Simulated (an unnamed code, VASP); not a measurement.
## Nb2PdSe5 in VASP and in the unnamed code

Contents of INCAR:

```
SYSTEM = Nb2PdSe5
PREC = Accurate ; ENCUT = 500
EDIFF = 1E-6 ; ISMEAR = 0
SIGMA = 0.02 ; LREAL = .FALSE.
LASPH = .TRUE. ; NELM = 120
ALGO = Normal ; ISIF = 2
LWAVE = .FALSE. ; LCHARG = .FALSE.
GGA = PE ; NBANDS = 43
GGA_COMPAT = .FALSE.
```

The input KPOINTS:

```
regular mesh
0
G
  6 6 4
  0 0 0
```

The input POSCAR:

```
Nb2PdSe5
1.0
    6.8862161085      0.0000000000      0.0000000000
   -3.4431080543      5.9636380859      0.0000000000
    0.0000000000      0.0000000000      7.0620110061
Nb Pd Se
2 1 5
Direct
    0.3333333333      0.6666666667      0.7566967628
    0.6666666667      0.3333333333      0.7566967628
    0.0000000000      0.0000000000      0.7871459240
    0.3333333333      0.6666666667      0.4328484237
    0.6666666667      0.3333333333      0.4328484237
    0.3376948408      0.0000000000      0.9034946111
    0.0000000000      0.3376948408      0.9034946111
    0.6623051592      0.6623051592      0.9034946111
```

Input for the unnamed code:

```yaml
crystal:
  lattice:
    - [6.8862161085, 0.0, 0.0]
    - [-3.4431080543, 5.9636380859, 0.0]
    - [0.0, 0.0, 7.0620110061]
  atoms:
    - { symbol: Nb, position: [0.3333333333, 0.6666666667, 0.7566967628] }
    - { symbol: Nb, position: [0.6666666667, 0.3333333333, 0.7566967628] }
    - { symbol: Pd, position: [0.0, 0.0, 0.787145924] }
    - { symbol: Se, position: [0.3333333333, 0.6666666667, 0.4328484237] }
    - { symbol: Se, position: [0.6666666667, 0.3333333333, 0.4328484237] }
    - { symbol: Se, position: [0.3376948408, 0.0, 0.9034946111] }
    - { symbol: Se, position: [0.0, 0.3376948408, 0.9034946111] }
    - { symbol: Se, position: [0.6623051592, 0.6623051592, 0.9034946111] }
basis:
  ecutwfc: 420
kpoints:
  mp_grid: { grid: [6, 6, 4] }
hamiltonian:
  xc: pbe
scf:
  occupations: { method: gaussian, width: 0.02 }
output:
  forces: false
  stress: false
  eigenvalues: true
  eigenstates:
    kpoints:
      - [0.0, 0.5, 0.5]
      - [0.021919507, 0.489040247, 0.5]
      - [-0.021919507, 0.510959753, 0.5]
      - [0.0, 0.51898285, 0.5]
      - [0.0, 0.48101715, 0.5]
      - [0.0, 0.5, 0.522479079]
      - [0.0, 0.5, 0.477520921]
      - [0.015499432, 0.505673186, 0.5]
      - [-0.015499432, 0.494326814, 0.5]
      - [0.015499432, 0.492250284, 0.515895109]
      - [-0.015499432, 0.507749716, 0.484104891]
      - [0.0, 0.513422902, 0.515895109]
      - [0.0, 0.486577098, 0.484104891]
      - [0.012655233, 0.504632137, 0.512978302]
      - [-0.012655233, 0.495367863, 0.487021698]
      - [0.333333, 0.333333, -0.270833]
      - [0.355252507, 0.322373247, -0.270833]
      - [0.311413493, 0.344292753, -0.270833]
      - [0.333333, 0.35231585, -0.270833]
      - [0.333333, 0.31435015, -0.270833]
      - [0.333333, 0.333333, -0.248353921]
      - [0.333333, 0.333333, -0.293312079]
      - [0.348832432, 0.339006186, -0.270833]
      - [0.317833568, 0.327659814, -0.270833]
      - [0.348832432, 0.325583284, -0.254937891]
      - [0.317833568, 0.341082716, -0.286728109]
      - [0.333333, 0.346755902, -0.254937891]
      - [0.333333, 0.319910098, -0.286728109]
      - [0.345988233, 0.337965137, -0.257854698]
      - [0.320677767, 0.328700863, -0.283811302]
    e_range: [-2.183028, 2.183028]
checkpoint:
  read: start.run
  write: ck
  compress: false
  write_wavefunctions: false
  write_every: 100000
```

Alike in both runs: task single point; functional PBE; k mesh 6 × 6 × 4; occupations gaussian, width 0.02 eV; no spin polarisation.

|  | VASP | unnamed code |
| --- | --- | --- |
| version | VASP 6.6.1 | unnamed code |
| potentials or method | VASP PAW PBE potentials, release 64 (Nb_sv, Pd, Se) | scalar-relativistic, plane waves, PAW |
| plane-wave cutoff (eV) | 500 | 420 |
| valence electrons in the cell | 66 | 124 |

|  | VASP | unnamed code | unnamed code less VASP |
| --- | --- | --- | --- |
| gap on the k mesh at the Fermi level (eV) | 0.68 | 0.68 | 0.000 |
| least direct gap on the mesh (eV) | 0.81 | 0.81 | +0.003 |

VASP's potentials hold 66 valence electrons a cell and the unnamed code's 124, so a difference there can come from the potentials and not from the codes.

Cost of the runs:

- unnamed code: 206 s of wall time on 1 thread of an AMD EPYC (Zen 3), started by `dft run input.yaml --threads 1 --pin off --max-ram 2560MiB --backend cpu --events-out ev --progress --plain --runs-dir out`.

Each run was timed once on a host shared with other jobs, which can slow it. A run may also have computed things that aren't shown. The unnamed code was a development build. These times show the scale of the cost.
